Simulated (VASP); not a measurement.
# CoTeW: single point with PBE

CoTeW:

```
W Te Co
1.0
     5.24657    0.00000    0.00000
     0.00000    5.05525    0.00000
     0.00000    0.00000    8.84888
W Te Co
2 2 2
Direct
  0.00000 0.00000 0.54980
  0.50000 0.50000 0.45020
  0.00000 0.00000 0.01270
  0.50000 0.50000 0.98730
  0.00000 0.50000 0.27250
  0.50000 0.00000 0.72750
```

- Program: VASP 6.6.1
- Task: single point
- Functional: PBE
- Potentials or basis: VASP PAW PBE potentials, release 64 (W_sv, Te, Co)
- Cutoff: 520 eV
- k mesh: 7 × 7 × 4
- Occupations: gaussian, width 0.0442 eV
- Spin: no spin polarisation

```json
{"Pressure": "-18.0 GPa", "Largest force": "1.512 eV/Å", "Band gap on the k mesh": "zero (bands 29 and 30 overlap by 0.34 eV)"}
```

Forces on the atoms (eV/Å):
```
W    0.000  0.000 -0.413
W    0.000  0.000  0.413
Te   0.000  0.000 -0.109
Te   0.000  0.000  0.109
Co   0.000  0.000  1.512
Co   0.000  0.000 -1.512
```

Stress tensor (GPa, compression positive):
```
-21.91   0.00   0.00
  0.00 -15.29   0.00
  0.00   0.00 -16.66
```

Levels at points of the mesh, in eV from the Fermi level:
| k point | band 27 | band 28 | band 29 | band 30 | band 31 | band 32 |
| --- | --- | --- | --- | --- | --- | --- |
| (0.00, 0.00, 0.00) | -0.14 | -0.11 | -0.03 | 0.13 | 0.14 | 0.20 |
| (0.00, 0.00, 0.50) | 0.04 | 0.11 | 0.12 | 0.18 | 0.22 | 0.23 |

Run time: 8.3 min on 1 thread of Intel(R) Xeon(R) Platinum 8488C (Sapphire Rapids) (shared host), peak memory 0.58 GiB.

Caveat: the stress differs along the axes, from -22 to -15 GPa; spin-orbit coupling is left out, which moves the levels of the heavy elements; the run has no spin polarisation; forces of over 1 eV/Å act on the atoms, so gaps and moduli don't describe the material at rest. Spin polarisation is off, so any magnetic state and its effect on volume and gap are missing.
